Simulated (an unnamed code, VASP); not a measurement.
# Two plane-wave programs on BN

```xyz
8
Lattice="-2.5116 0.0000 0.0000 -1.2558 -2.1751 0.0000 -0.7326 -0.5438 16.8407" Properties=species:S:1:pos:R:3 pbc="T T T"
B    -1.2558   -0.7250   14.7356
B    -1.2558   -0.7250    6.3153
B    -2.5116   -1.4501    2.1051
B    -2.5116   -1.4501   10.5255
N    -1.2558   -0.7250    2.1051
N    -1.2558   -0.7250   10.5255
N    -2.5116   -1.4501   14.7356
N    -2.5116   -1.4501    6.3153
```

Alike in both runs: task single point; functional PBE; k mesh 10 × 10 × 2; occupations gaussian, width 0.05 eV; no spin polarisation.

```csv
,VASP,unnamed code
version,VASP 6.6.1,unnamed code
potentials or method,"VASP PAW PBE potentials, release 64 (B, N)","scalar-relativistic, plane waves, PAW"
plane-wave cutoff (eV),600,520
valence electrons in the cell,32,32
```

|  | VASP | unnamed code | unnamed code less VASP |
| --- | --- | --- | --- |
| gap on the k mesh at the Fermi level (eV) | 4.49 | 4.49 | +0.001 |
| least direct gap on the mesh (eV) | 4.85 | 4.85 | -0.001 |
| pressure (GPa) | 0.0 | 0.0 | -0.04 |
| traceless stress, the component that is largest in VASP (GPa) | -0.20 | 0.06 | +0.255 |

The functional is the same, so the differences come from potentials, cutoffs and numerics.

Time and hardware:

- unnamed code: 19 s of wall time on 2 threads of an Arm Neoverse N1, started by `dft run input.yaml --threads 2 --pin off --max-ram 4096MiB --backend cpu --events-out ev --progress --plain --runs-dir out`.

Each time is that of a single run on a shared host, so it is rough. A time includes anything else that the run computed. The unnamed code was a development build.
